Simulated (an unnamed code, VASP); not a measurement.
ZrOs3: VASP beside the unnamed code

```
Zr Os
1.0
     5.70245    0.00000    0.00000
    -2.85122    4.93846    0.00000
     0.00000    0.00000    4.50983
Zr Os
2 6
Direct
  0.33333 0.66667 0.25000
  0.66667 0.33333 0.75000
  0.83620 0.67241 0.25000
  0.16380 0.83620 0.75000
  0.32759 0.16380 0.25000
  0.16380 0.32759 0.75000
  0.83620 0.16380 0.25000
  0.67241 0.83620 0.75000
```

Alike in both runs: functional PBE; k mesh 12 × 12 × 8; occupations gaussian, width 0.1 eV; no spin polarisation.

The unnamed code relaxed the structure, and its values are those at the end. VASP's run is a single point on that final structure, the one shown.

|  | VASP | unnamed code |
| --- | --- | --- |
| version | VASP 6.6.1 | unnamed code |
| potentials or method | VASP PAW PBE potentials, release 64 (Zr_sv, Os) | scalar-relativistic, plane waves, PAW |
| plane-wave cutoff (eV) | 520 | 420 |
| valence electrons in the cell | 72 | 120 |

```tsv
	VASP	unnamed code	unnamed code less VASP
gap on the k mesh at the Fermi level (eV)	none	none	-
pressure (GPa)	0.0	0.0	+0.01
rms of the force components (eV/Å)	0.004	0.000	-0.0042
```

A gap of «none» marks a metal or a gap that the smearing closes. VASP's potentials hold 72 valence electrons a cell and the unnamed code's 120, so a difference there can come from the potentials and not from the codes.

Spin-orbit coupling is off throughout.

How long it took:

|  | VASP | unnamed code |
| --- | --- | --- |
| wall time | not given | 5.8 min |
| run on | 1 core | 1 thread |
| processor | Intel Xeon 6975P-C (Granite Rapids) | Arm Neoverse V1 |
| launch command | `mpirun -np 1 vasp_std > vasp.out` | `dft run input.yaml --threads 1 --pin off --max-ram 2560MiB --backend cpu --events-out ev --progress --plain --runs-dir out` |

Each time is that of a single run on a host shared with other jobs, which can slow it. The unnamed code's time covers its whole relaxation, of 6 steps. The unnamed code was a development build.
